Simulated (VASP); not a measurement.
Crystal: Li3Si2N.

```
CELL_PARAMETERS angstrom
4.15747 0.00000 0.00000
-2.07874 3.60048 0.00000
0.00000 0.00000 4.86319
ATOMIC_POSITIONS crystal
Li 0.36922 0.00000 0.50000
Li 0.00000 0.36922 0.50000
Li 0.63078 0.63078 0.50000
Si 0.00000 0.00000 0.70122
Si 0.00000 0.00000 0.29878
N 0.00000 0.00000 0.00000
```

The cell was generated, and may not be a known phase.

```yaml
Program: VASP 6.6.1
Task: relaxation of cell and atoms
Functional: PBE
Potentials_or_basis: VASP PAW PBE potentials, release 64 (Li_sv, Si, N_h)
Cutoff: 1330 eV
k_mesh: 6 × 6 × 4
Occupations: gaussian, width 0.1 eV
Spin: no spin polarisation
```

At the start: pressure 78.6 GPa; volume 12.13 Å³/atom.

Question: Where does the relaxation end?

Answer: Over 29 steps the energy falls by 1974.5 meV/atom and the volume is 22.53 Å³/atom (+85.7 %); space group P-62m (No. 189, to 0.1 Å) before and after.

The path:
| step | energy change (eV) | largest force (eV/Å) | pressure (GPa) | volume (Å³) |
| --- | --- | --- | --- | --- |
| 1 | 0.0000 | 7.9779 | 78.63 | 72.80 |
| 2 | -8.3874 | 3.2087 | -8.05 | 151.40 |
| 3 | -10.7536 | 3.2064 | 1.69 | 111.74 |
| 4 | -10.7510 | 3.1772 | 2.22 | 110.86 |
| 5 | -11.1925 | 4.1187 | 8.31 | 118.23 |
| 6 | -11.3992 | 0.8542 | 5.18 | 115.77 |
| 7 | -11.6501 | 0.1902 | 1.39 | 126.83 |
| 8 | -11.6961 | 0.4916 | -1.62 | 139.95 |
| 9 | -11.7050 | 0.3166 | -0.93 | 136.38 |
| 10 | -11.7461 | 1.3718 | 0.41 | 143.56 |
| 11 | -11.7630 | 0.7381 | -0.11 | 141.08 |
| 12 | -11.8014 | 0.3167 | -0.54 | 142.88 |
| 13 | -11.8162 | 0.2034 | -1.04 | 145.25 |
| 14 | -11.8018 | 0.4822 | 0.45 | 143.10 |
| 15 | -11.8223 | 0.0442 | -0.53 | 144.49 |
| 16 | -11.8281 | 0.0420 | -0.37 | 142.85 |
| 17 | -11.8341 | 0.0780 | 0.06 | 138.78 |
| 18 | -11.8354 | 0.0711 | 0.01 | 138.62 |
| 19 | -11.8378 | 0.0596 | -0.14 | 138.16 |
| 20 | -11.8362 | 0.1408 | -0.41 | 137.22 |
| 21 | -11.8382 | 0.0841 | -0.23 | 137.86 |
| 22 | -11.8385 | 0.0618 | -0.20 | 137.78 |
| 23 | -11.8394 | 0.0361 | -0.12 | 137.54 |
| 24 | -11.8402 | 0.1407 | 0.04 | 137.07 |
| 25 | -11.8402 | 0.1608 | 0.07 | 137.00 |
| 26 | -11.8408 | 0.1541 | 0.07 | 136.92 |
| 27 | -11.8422 | 0.1340 | 0.06 | 136.67 |
| 28 | -11.8446 | 0.0904 | 0.06 | 136.18 |
| 29 | -11.8471 | 0.0154 | 0.07 | 135.20 |

Final structure:
```xyz
6
Lattice="5.1171 0.0000 0.0000 -2.5586 4.4316 0.0000 0.0000 0.0000 5.9620" Properties=species:S:1:pos:R:3 pbc="T T T"
Li    2.3915    0.0000    2.9810
Li    3.9214    2.0711    2.9810
Li    1.3628    2.3604    2.9810
Si    0.0000    0.0000    4.2986
Si    0.0000    0.0000    1.6634
N     0.0000    0.0000    0.0000
```

Caveat: the volume moved by over 15 % at a fixed basis, so the end points are rough.

Run time: the PBE cell relaxation behind this (6 atoms in its input) took 37 min of wall time on one MPI rank of Intel Xeon Platinum 8375C (Ice Lake). Command: `mpirun -np 1 vasp_std > vasp.out`. The host was shared with other jobs, which can slow a run.
